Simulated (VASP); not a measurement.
# Mg2Ti2O3 (P-3m1) in VASP: relaxation of cell and atoms with PBE

Aim: the relaxation of cell and atoms of Mg2Ti2O3 with PBE.

Program: VASP 6.6.1. These are calculated values, not measurements. Logs are shortened: lines on timing, memory, paths and dates and some standing lists are left out, and cuts for length are marked.

## (1) The cell of the first run

It takes space group P-3m1 (No. 164, trigonal). Conventional cell: a = 3.050 Å, b = 3.050 Å, c = 10.600 Å, α = 90.00°, β = 90.00°, γ = 120.00°. Within 2.9 Å of Mg (site symmetry 3m) lie 6 O at 2.18 to 2.19 Å. Ti (site symmetry 3m) has 3 O at 2.17 Å within 2.9 Å. Within 2.9 Å of O (site symmetry 3m) lie 3 Ti at 2.17 Å and 3 Mg at 2.19 Å and 1 O at 2.60 Å. Within 2.9 Å of O (site symmetry -3m) lie 6 Mg at 2.18 Å and 2 O at 2.60 Å.

## (2) Relaxation of cell and atoms, PBE, collinear spin

Contents of INCAR:

```
  PREC = Accurate
  ENCUT = 600
  EDIFF = 1E-6
  ISMEAR = 0
  SIGMA = 0.2
  LREAL = False
  LASPH = True
  NELM = 150
  ALGO = Normal
  ISIF = 3
  LWAVE = False
  LCHARG = False
  ISPIN = 2
  MAGMOM = 0 0 1 1 0 0 0
  LORBIT = 11
  LMAXMIX = 4
  GGA = PE
  IBRION = 2
  NSW = 36
  EDIFFG = -0.08
```

Contents of KPOINTS:

```
regular mesh
0
Gamma
  6 6 2
```

Contents of POSCAR:

```
Mg2Ti2O3
1.0
    3.0500000000      0.0000000000      0.0000000000
   -1.5250000000      2.6413774800      0.0000000000
    0.0000000000      0.0000000000     10.6000000000
Mg Ti O
2 2 3
Direct
    0.3333333300      0.6666666700      0.1220000000
    0.6666666700      0.3333333300      0.8780000000
    0.6666666700      0.3333333300      0.3650000000
    0.3333333300      0.6666666700      0.6350000000
    0.0000000000      0.0000000000      0.2450000000
    0.0000000000      0.0000000000      0.7550000000
    0.0000000000      0.0000000000      0.0000000000
```

Potentials or basis: VASP PAW PBE potentials, release 64 (Mg, Ti_sv, O).

The run is started by

```bash
$ cat potpaw_PBE.64/Mg/POTCAR potpaw_PBE.64/Ti_sv/POTCAR potpaw_PBE.64/O/POTCAR > POTCAR
$ mpirun -np 1 vasp_std > vasp.out
```

OUTCAR:

```text
PREC = Accurate
   ENCUT = 600
   EDIFF = 1E-6
   ISMEAR = 0
   LREAL = False
   LASPH = True
   NELM = 150
   ISIF = 3
   ISPIN = 2
   LORBIT = 11
   GGA = PE
   IBRION = 2
   NSW = 36
   EDIFFG = -0.08

 ion  position               nearest neighbor table
   1  0.333  0.667  0.122-   7 2.18   7 2.18   7 2.18   5 2.19   5 2.19   5 2.19   3 3.12   3 3.12
                             3 3.12   2 3.13   2 3.13   2 3.13
   2  0.667  0.333  0.878-   7 2.18   7 2.18   7 2.18   6 2.19   6 2.19   6 2.19   4 3.12   4 3.12
                             4 3.12   1 3.13   1 3.13   1 3.13
   3  0.667  0.333  0.365-   5 2.17   5 2.17   5 2.17   1 3.12   1 3.12   1 3.12
   4  0.333  0.667  0.635-   6 2.17   6 2.17   6 2.17   2 3.12   2 3.12   2 3.12
   5  0.000  0.000  0.245-   3 2.17   3 2.17   3 2.17   1 2.19   1 2.19   1 2.19
   6  0.000  0.000  0.755-   4 2.17   4 2.17   4 2.17   2 2.19   2 2.19   2 2.19
   7  0.000  0.000  0.000-   1 2.18   2 2.18   1 2.18   2 2.18   2 2.18   1 2.18

  LATTYP: Found a hexagonal cell.
 ALAT       =     3.0500000000
 C/A-ratio  =     3.4754098361

  Lattice vectors:

 A1 = (   3.0500000000,   0.0000000000,   0.0000000000)
 A2 = (  -1.5250000000,   2.6413774800,   0.0000000000)
 A3 = (   0.0000000000,   0.0000000000,  10.6000000000)

Analysis of symmetry for initial positions (statically):
=====================================================================
 Subroutine PRICEL returns:
 Original cell was already a primitive cell.

 Routine SETGRP: Setting up the symmetry group for a
 hexagonal supercell.

 Subroutine GETGRP returns: Found 12 space group operations
 (whereof 12 operations were pure point group operations)
 out of a pool of 24 trial point group operations.

The static configuration has the point symmetry D_3d.

Analysis of symmetry for dynamics (positions and initial velocities):
=====================================================================
 Subroutine PRICEL returns:
 Original cell was already a primitive cell.

 Routine SETGRP: Setting up the symmetry group for a
 hexagonal supercell.

 Subroutine GETGRP returns: Found 12 space group operations
 (whereof 12 operations were pure point group operations)
 out of a pool of 24 trial point group operations.

The dynamic configuration has the point symmetry D_3d.

Analysis of structural, dynamic, and magnetic symmetry:
=====================================================================
 Subroutine PRICEL returns:
 Original cell was already a primitive cell.

 Routine SETGRP: Setting up the symmetry group for a
 hexagonal supercell.

 Subroutine GETGRP returns: Found 12 space group operations
 (whereof 12 operations were pure point group operations)
 out of a pool of 24 trial point group operations.

The overall configuration has the point symmetry D_3d.

 Subroutine INISYM returns: Found 12 space group operations
 (whereof 12 operations are pure point group operations),
 and found     1 'primitive' translations

----------------------------------------------------------------------------------------

                                     Primitive cell

  volume of cell :      85.3957

  direct lattice vectors                    reciprocal lattice vectors
     3.050000000  0.000000000  0.000000000     0.327868852  0.189295170  0.000000000
    -1.525000000  2.641377480  0.000000000     0.000000000  0.378590341  0.000000000
     0.000000000  0.000000000 10.600000000     0.000000000  0.000000000  0.094339623

  length of vectors
     3.050000000  3.049999999 10.600000000     0.378590341  0.378590341  0.094339623

  position of ions in fractional coordinates (direct lattice)
     0.333333330  0.666666670  0.122000000
     0.666666670  0.333333330  0.878000000
     0.666666670  0.333333330  0.365000000
     0.333333330  0.666666670  0.635000000
     0.000000000  0.000000000  0.245000000
     0.000000000  0.000000000  0.755000000
     0.000000000  0.000000000  0.000000000

  ion indices of the primitive-cell ions
   primitive index   ion index
                 1           1
                 2           2
                 3           3
                 4           4
                 5           5
[... 39 lines left out ...]
  0.166667  0.000000  0.500000      6.000000
  0.333333  0.000000  0.500000      6.000000
  0.500000  0.000000  0.500000      3.000000
  0.166667  0.166667  0.500000      6.000000
  0.333333  0.166667  0.500000     12.000000
  0.333333  0.333333  0.500000      2.000000
   k-points           NKPTS =     14   k-points in BZ     NKDIM =     14   number of bands    NBANDS=     28
   number of dos      NEDOS =    301   number of ions     NIONS =      7
   total plane-waves  NPLWV =  51840
   dimension x,y,z NGX =    24 NGY =   24 NGZ =   90
   dimension x,y,z NGXF=    48 NGYF=   48 NGZF=  180
   ions per type =               2   2   3
   NGX,Y,Z   is equivalent  to a cutoff of  13.08, 13.08, 14.12 a.u.
   NGXF,Y,Z  is equivalent  to a cutoff of  26.16, 26.16, 28.23 a.u.
 SYSTEM =  unknown system
   PREC   = accura    normal or accurate (medium, high low for compatibility)
   ISTART =      0    job   : 0-new  1-cont  2-samecut
   ICHARG =      2    charge: 1-file 2-atom 10-const
   ISPIN  =      2    spin polarized calculation?
   LNONCOLLINEAR =      F non collinear calculations
   LSORBIT =      F    spin-orbit coupling
   LASPH  =      T    aspherical Exc in radial PAW
   ENCUT  =  600.0 eV  44.10 Ry    6.64 a.u.   6.09  6.09 21.17*2*pi/ulx,y,z
   NELM   =    150;   NELMIN=  2; NELMDL= -5     # of ELM steps
   EDIFF  = 0.1E-05   stopping-criterion for ELM
   LREAL  =      F    real-space projection
   EDIFFG = -.8E-01   stopping-criterion for IOM
   NSW    =     36    number of steps for IOM
   IBRION =      2    ionic relax: 0-MD 1-quasi-New 2-CG
   NFREE  =      1    steps in history (QN), initial steepest desc. (CG)
   ISIF   =      3    stress and relaxation
   ISYM   =      2    0-nonsym 1-usesym 2-fastsym
   POTIM  = 0.5000    time-step for ionic-motion
   TEBEG  =    0.0;   TEEND  =   0.0 temperature during run
   PSTRESS=    0.0 pullay stress
   NELECT =      46.0000    total number of electrons
   NUPDOWN=      -1.0000    fix difference up-down
   EMIN   =  10.00;   EMAX   =-10.00  energy-range for DOS
   EFERMI =   0.00;   METHOD = LEGACY
   ISMEAR =     0;   SIGMA  =   0.20  broadening in eV -4-tet -1-fermi 0-gaus
   EFERMI_NEDOS =   21; number of points for ismear=-14 and -15
   IALGO  =     38    algorithm
   IMIX   =      4    mixing-type and parameters
     AMIX     =   0.40;   BMIX     =  1.00
     AMIX_MAG =   1.60;   BMIX_MAG =  1.00
  volume/ion in A,a.u.               =      12.20        82.33
  Fermi-wavevector in a.u.,A,eV,Ry     =   1.332034  2.517180 24.141023  1.774315
  Thomas-Fermi vector in A             =   2.461000
   LORBIT       =     11    0 simple, 1 ext, 2 COOP (PROOUT), +10 PAW based schemes
   GGA     = PE    functional components
   LHFCALC =     F    Hartree Fock is set to
   AEXX    =    0.0000 exact exchange contribution
   IVDW    =     0    specifies the selected vdW correction
   LEPSILON=     F    determine dielectric tensor
   LRPA    =     F    only Hartree local field effects (RPA)
 conjugate gradient relaxation of ions
 spin polarized calculation
 Gauss-broadening in eV      SIGMA  =   0.20
  energy-cutoff  :      600.00
  volume of cell :       85.40
 maximum number of plane-waves:      2886
   NGX = 13   NGY = 13   NGZ = 43

--------------------------------------- Ionic step        1  -------------------------------------------

 number of electron      46.0000006 magnetization       0.0011595

 Free energy of the ion-electron system (eV)
  ---------------------------------------------------
  ext. energy  EPLUGINS =         0.00000000
  ---------------------------------------------------
  free energy    TOTEN  =       -47.63305464 eV

  energy without entropy =      -47.57996527  energy(sigma->0) =      -47.60650996

------------------------ aborting loop because EDIFF is reached ----------------------------------------

  FORCE on cell =-STRESS in cart. coord.  units (eV):
  Direction    XX          YY          ZZ          XY          YZ          ZX
  --------------------------------------------------------------------------------------
  -------------------------------------------------------------------------------------
  Total       -6.2442108     -6.2442108     -3.4544229      0.0000000     -0.0000000      0.0000000
  in kB     -117.1526088   -117.1526087    -64.8111766      0.0000000     -0.0000000      0.0000000
  external PRESSURE =     -99.7054647 kB  Pullay stress =       0.0000000 kB
[... 108 lines left out ...]
  FREE ENERGIE OF THE ION-ELECTRON SYSTEM (eV)
  ---------------------------------------------------
  free  energy   TOTEN  =       -48.3526325587 eV

  energy  without entropy=      -48.3098586643  energy(sigma->0) =      -48.33124561

[... ionic steps 4 to 7 ...]

--------------------------------------- Ionic step        8  -------------------------------------------

 number of electron      45.9999989 magnetization       0.0000000

 number of electron      45.9999989 magnetization      -0.0000004
[... 83 lines left out ...]
 number of electron      45.9999987 magnetization      -0.0000008

 number of electron      45.9999987 magnetization       0.0000006

 Free energy of the ion-electron system (eV)
  ---------------------------------------------------
  ext. energy  EPLUGINS =         0.00000000
  ---------------------------------------------------
  free energy    TOTEN  =       -48.74927998 eV

  energy without entropy =      -48.71862742  energy(sigma->0) =      -48.73395370

 E-fermi :   8.4304     XC(G=0): -11.4854

 val. band max:        8.3688712438   @ k =   0.5000   0.0000   0.0000
 cond. band min:       8.6170139551   @ k =   0.3333   0.0000   0.5000
 fundamental gap:      0.2481427113
 Fermi energy:         8.4304241960

 spin component 1

 k-point     1 :       0.0000    0.0000    0.0000
  band No.  band energies     occupation
      1     -48.8639      1.00000
      2     -48.7641      1.00000
      3     -25.4065      1.00000
      4     -24.9683      1.00000
      5     -24.8248      1.00000
      6     -24.8248      1.00000
[... 423 lines left out ...]
     27      10.8683      0.00000
     28      10.8683      0.00000
 Fermi energy:         8.4304241960

 spin component 2

 k-point     1 :       0.0000    0.0000    0.0000
  band No.  band energies     occupation
      1     -48.8640      1.00000
      2     -48.7641      1.00000
      3     -25.4065      1.00000
      4     -24.9683      1.00000
      5     -24.8248      1.00000
      6     -24.8248      1.00000
[... 457 lines left out ...]
  FREE ENERGIE OF THE ION-ELECTRON SYSTEM (eV)
  ---------------------------------------------------
  free  energy   TOTEN  =       -48.7492799785 eV

  energy  without entropy=      -48.7186274156  energy(sigma->0) =      -48.73395370

 reached required accuracy - stopping structural energy minimisation

 total charge

# of ion       s       p       d       tot
------------------------------------------
    1        0.144   0.163   0.071   0.378
    2        0.144   0.163   0.071   0.378
    3        2.207   6.162   1.878  10.248
    4        2.207   6.162   1.878  10.248
    5        1.548   3.505   0.000   5.053
    6        1.548   3.505   0.000   5.053
    7        1.545   3.526   0.000   5.071
--------------------------------------------------
tot          9.344  23.187   3.899  36.429

 magnetization (x)

# of ion       s       p       d       tot
------------------------------------------
    1        0.000   0.000   0.000   0.000
    2        0.000   0.000   0.000   0.000
    3       -0.000   0.000  -0.000  -0.000
    4       -0.000   0.000  -0.000  -0.000
    5        0.000   0.000   0.000   0.000
    6        0.000   0.000   0.000   0.000
    7       -0.000  -0.000   0.000  -0.000
--------------------------------------------------
tot         -0.000   0.000  -0.000  -0.000
```

Run time: 7.2 min. Hardware: 1 thread of Intel Xeon 6975P-C (Granite Rapids), shared host; peak memory 0.3 GiB.

Results:

| Quantity | Value |
| --- | --- |
| Free energy | -48.7493 eV |
| Relaxed volume | 10.93 Å³/atom |
| Relaxed cell | a = 2.949 Å, b = 2.949 Å, c = 10.155 Å, α = 90.00°, β = 90.00°, γ = 120.00° |
| Space group after relaxing (to 0.1 Å) | P-3m1 (No. 164) |
| Energy gained by relaxing | 159.5 meV/atom |
| Ionic steps | 10 |
| Pressure after relaxing | -0.1 GPa |
| Largest force after relaxing | 0.055 eV/Å |
| Band gap on the k mesh | zero (filled and empty bands overlap) |
| Net moment | 0.00 μB per cell |
| Valence electrons inside the program's atomic spheres | Mg 0.38; Ti 10.25; O 5.05, 5.07 (each value once) |

Forces in eV/Å, atoms in the order of the input:
```
Mg   0.000  0.000 -0.055
Mg   0.000  0.000  0.055
Ti   0.000  0.000  0.007
Ti   0.000  0.000 -0.007
O    0.000  0.000  0.028
O    0.000  0.000 -0.028
O    0.000  0.000  0.000
```

The path:
```
step  energy change (eV)  largest force (eV/Å)  pressure (GPa)  volume (Å³)
   1              0.0000                2.1595           -9.97        85.40
   2             -0.6974                1.7140            1.95        76.34
   3             -0.7196                1.4993            5.66        74.49
   4             -0.9326                1.1821            1.67        75.51
   5             -0.9327                1.1945            1.61        75.53
   6             -1.0760                0.4564           -1.60        77.11
   7             -1.0875                0.4611           -2.64        77.73
   8             -1.1116                0.1540            1.33        75.84
   9             -1.1144                0.1242            0.40        76.29
  10             -1.1162                0.0549           -0.12        76.48
```

Final structure:
```cif
data_structure
_symmetry_space_group_name_H-M 'P 1'
_symmetry_Int_Tables_number 1
_cell_length_a 2.9490
_cell_length_b 2.9490
_cell_length_c 10.1555
_cell_angle_alpha 90.000
_cell_angle_beta 90.000
_cell_angle_gamma 120.000
_cell_volume 76.48
loop_
_atom_site_label
_atom_site_type_symbol
_atom_site_fract_x
_atom_site_fract_y
_atom_site_fract_z
_atom_site_occupancy
Mg1 Mg 0.33333 0.66667 0.12882 1
Mg2 Mg 0.66667 0.33333 0.87118 1
Ti1 Ti 0.66667 0.33333 0.39216 1
Ti2 Ti 0.33333 0.66667 0.60784 1
O1 O 0.00000 0.00000 0.25558 1
O2 O 0.00000 0.00000 0.74442 1
O3 O 0.00000 0.00000 0.00000 1
```

Levels at points of the mesh, in eV from the Fermi level:
Spin up:
```
           k point  band 21  band 22  band 23  band 24  band 25  band 26
(0.00, 0.00, 0.00)    -3.12    -1.16     0.54     0.54     0.56     0.66
(0.50, 0.00, 0.00)    -1.96    -1.17    -0.98    -0.06     1.24     1.98
(0.00, 0.00, 0.50)    -2.60    -1.54     0.42     0.54     0.54     0.59
(0.50, 0.00, 0.50)    -1.90    -1.15    -1.06    -0.11     1.24     2.23
```
Spin down:
```
           k point  band 19  band 20  band 21  band 22  band 23  band 24  band 25  band 26  band 27  band 28
(0.00, 0.00, 0.00)    -4.23    -4.23    -3.12    -1.16     0.54     0.54     0.56     0.66     1.13     1.13
(0.50, 0.00, 0.00)    -4.94    -4.63    -1.96    -1.17    -0.98    -0.06     1.24     1.98     2.85     2.95
(0.00, 0.00, 0.50)    -4.24    -4.24    -2.60    -1.54     0.42     0.54     0.54     0.59     1.13     1.13
(0.50, 0.00, 0.50)    -4.93    -4.64    -1.90    -1.15    -1.06    -0.11     1.24     2.23     2.82     2.85
```

Caveat: the k points lie up to 0.41 Å⁻¹ apart in the final cell, too coarse for converged energies and pressures of a metal; the relaxation stopped at a loose force limit of 0.08 eV/Å, so its end isn't a converged minimum.

The gap in the log of VASP goes by the Fermi energy; the results here count the filled bands.